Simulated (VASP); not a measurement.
Hf3H8:

```
Hf H
1.0
     4.70392    0.01178   -0.00032
     0.01178    4.70580    0.01752
    -0.00032    0.01752    4.63535
Hf H
3 8
Direct
  0.50489 0.00419 0.98647
  0.02491 0.56566 0.03436
  0.03013 0.02522 0.50518
  0.75035 0.74982 0.74814
  0.21981 0.23183 0.74975
  0.25068 0.72687 0.28103
  0.75226 0.22297 0.21818
  0.77780 0.70626 0.23279
  0.19837 0.23854 0.23802
  0.71319 0.24759 0.74262
  0.27762 0.78105 0.76345
```

* Program: VASP 6.6.1
* Task: relaxation of cell and atoms
* Functional: PBE
* Potentials or basis: VASP PAW PBE potentials, release 64 (Hf_pv, H)
* Cutoff: 500 eV
* k mesh: 6 × 6 × 6
* Occupations: gaussian, width 0.2 eV
* Spin: no spin polarisation

At the start: pressure 7.8 GPa; volume 9.33 Å³/atom.

Question: How do energy, volume and symmetry change on relaxing?

Answer: Over 16 steps the energy falls by 218.3 meV/atom and the volume is 9.12 Å³/atom (-2.2 %); space group P1 (No. 1, to 0.1 Å) before, Pm-3m (No. 221, to 0.1 Å).

The path:
| step | energy change (eV) | largest force (eV/Å) | pressure (GPa) | volume (Å³) |
| --- | --- | --- | --- | --- |
| 1 | 0.0000 | 6.5958 | 7.75 | 102.60 |
| 2 | -1.6766 | 1.6568 | -6.50 | 109.40 |
| 3 | -1.7487 | 1.3243 | -4.96 | 107.84 |
| 4 | -2.0571 | 0.8216 | -1.76 | 103.86 |
| 5 | -2.1461 | 0.9695 | 1.97 | 100.40 |
| 6 | -2.2843 | 0.4295 | 1.72 | 100.08 |
| 7 | -2.2990 | 0.5033 | 1.79 | 99.93 |
| 8 | -2.3554 | 0.2455 | -0.75 | 101.67 |
| 9 | -2.3576 | 0.2385 | -1.32 | 102.09 |
| 10 | -2.3815 | 0.1431 | -0.57 | 101.28 |
| 11 | -2.3867 | 0.2165 | 0.05 | 100.67 |
| 12 | -2.3965 | 0.1015 | 0.24 | 100.36 |
| 13 | -2.3986 | 0.0876 | 0.38 | 100.13 |
| 14 | -2.4010 | 0.0465 | -0.25 | 100.54 |
| 15 | -2.4011 | 0.0438 | -0.18 | 100.49 |
| 16 | -2.4017 | 0.0243 | 0.01 | 100.32 |

Final structure:
```xyz
11
Lattice="4.6480 0.0023 -0.0024 0.0018 4.6456 0.0032 -0.0022 0.0026 4.6460" Properties=species:S:1:pos:R:3 pbc="T T T"
Hf    2.3227    4.6487    4.6472
Hf    4.6474    2.3227    0.0006
Hf    0.0011    4.6465    2.3258
H     3.4676    3.4707    3.4665
H     1.1818    1.1877    3.4621
H     1.1871    3.4629    1.1844
H     3.4627    1.1809    1.1810
H     3.4670    3.4647    1.1829
H     1.1851    1.1834    1.1842
H     3.4618    1.1914    3.4578
H     1.1798    3.4637    3.4685
```

Timing: the PBE cell relaxation behind this (11 atoms in its input) took 34 min of wall time on one MPI rank of virtual AMD Turin. The command was `mpirun -np 1 vasp_std > vasp.out`. The host was shared with other jobs, which can slow a run.
